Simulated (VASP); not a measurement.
Set up this calculation in VASP 6.6.1, as the native input.

```yaml
Task: single point
Functional: PBEsol
Potentials_or_basis: VASP PAW PBE potentials, release 64 (Tl_d)
Cutoff: 400 eV
k_mesh: 14 × 14 × 8
Occupations: gaussian, width 0.05 eV
Spin: no spin polarisation
Dipole_correction: no
k_mesh_for_the_DOS: 21 × 21 × 12
Occupations_for_the_DOS: tetrahedron
Further_INCAR_settings: ALGO = Normal; EDIFF = 1e-06
```

The system is Tl.

```
Tl
1.0
     3.45799    0.00000    0.00000
    -1.72899    2.99471    0.00000
     0.00000    0.00000    5.51895
Tl
2
Direct
  0.33333 0.66667 0.75000
  0.66667 0.33333 0.25000
```

One way to write it, as run:

POSCAR

```
Tl
1.0
    3.4579884139      0.0000000000      0.0000000000
   -1.7289942069      2.9947058124      0.0000000000
    0.0000000000      0.0000000000      5.5189494800
Tl
2
Direct
    0.3333333333      0.6666666667      0.7500000000
    0.6666666667      0.3333333333      0.2500000000
```

INCAR.step1

```
SYSTEM = Tl
PREC = Accurate
ENCUT = 400
EDIFF = 1E-6
ISMEAR = 0
SIGMA = 0.05
LREAL = .False.
LASPH = .True.
NELM = 120
ALGO = Normal
ISIF = 2
LWAVE = .False.
LCHARG = .True.
GGA = PS
NBANDS = 20
GGA_COMPAT = .False.
NEDOS = 2001
LORBIT = 11
```

KPOINTS.step1

```
regular mesh
0
Gamma
  14 14 8
  0 0 0
```

INCAR.step2

```
SYSTEM = Tl
PREC = Accurate
ENCUT = 400
EDIFF = 1E-6
ISMEAR = -5
SIGMA = 0.05
LREAL = .False.
LASPH = .True.
NELM = 120
ALGO = Normal
ISIF = 2
LWAVE = .False.
LCHARG = .False.
GGA = PS
LORBIT = 11
NEDOS = 2001
ICHARG = 11
GGA_COMPAT = .False.
```

KPOINTS.step2

```
regular mesh
0
Gamma
  21 21 12
  0 0 0
```

Potentials or basis: VASP PAW PBE potentials, release 64 (Tl_d).

The run is started by

```bash
$ cat potpaw_PBE.64/Tl_d/POTCAR > POTCAR
$ cp INCAR.step1 INCAR
$ cp KPOINTS.step1 KPOINTS
$ mpirun -np 1 vasp_std > vasp.out
$ cp INCAR.step2 INCAR
$ cp KPOINTS.step2 KPOINTS
$ mpirun -np 1 vasp_std > vasp.out
```

It gave:

The valence electrons inside the program's atomic spheres are Tl 11.20.

It took 2.2 min on 1 thread of Intel Xeon 8481C (shared host), peak memory 0.3 GiB.
